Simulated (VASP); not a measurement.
# MgI2: single point with r2SCAN

Crystal: MgI2.

```xyz
3
Lattice="4.3651 0.0000 0.0000 -2.1825 3.7803 0.0000 0.0000 0.0000 6.6616" Properties=species:S:1:pos:R:3 pbc="T T T"
Mg    0.0000    0.0000    0.0000
I     0.0000    2.5202    1.5957
I     2.1825    1.2601    5.0659
```

This cell differs from its parent crystal: epitaxial xy strain +5.0%.

```json
{
  "Program": "VASP 6.6.1",
  "Task": "single point",
  "Functional": "r2SCAN",
  "Potentials or basis": "VASP PAW PBE potentials, release 64 (Mg, I)",
  "Cutoff": "520 eV",
  "k mesh": "12 × 12 × 4",
  "Occupations": "gaussian, width 0.01 eV",
  "Spin": "no spin polarisation",
  "Dipole correction": "no",
  "Further INCAR settings": "ALGO = Normal; EDIFF = 1e-07; NBANDS = 15"
}
```

The pressure is -1.2 GPa, the largest force is 0.040 eV/Å and the band gap on the k mesh is 3.70 eV.

Forces on the atoms (eV/Å):
```
Mg   0.000  0.000  0.000
I    0.000  0.000 -0.040
I    0.000  0.000  0.040
```

Stress tensor (GPa, compression positive):
```
-2.04  0.00  0.00
 0.00 -2.04  0.00
 0.00  0.00  0.53
```

Levels at points of the mesh, in eV from the valence-band top:
```tsv
k point	band 6	band 7	band 8	band 9	band 10	band 11
(0.00, 0.00, 0.00)	-0.58	-0.58	0.00	3.70	4.77	6.59
(0.50, 0.00, 0.00)	-1.85	-1.01	-0.77	3.74	5.65	6.01
(0.00, 0.00, 0.50)	-0.91	-0.70	-0.70	4.52	4.91	6.35
(0.50, 0.00, 0.50)	-1.13	-1.05	-0.88	3.76	5.56	6.41
```

Run time: 11 min on 1 thread of Oxide Virtual Turin-like Processor, with other jobs on the host, peak memory 0.27 GiB.

Caveat: the cell differs from its parent crystal (epitaxial xy strain +5.0%); the PAW data sets were made with another functional, which shifts forces and pressure a little; spin-orbit coupling is left out, which moves the levels of the heavy elements. A k mesh can miss the band edges.
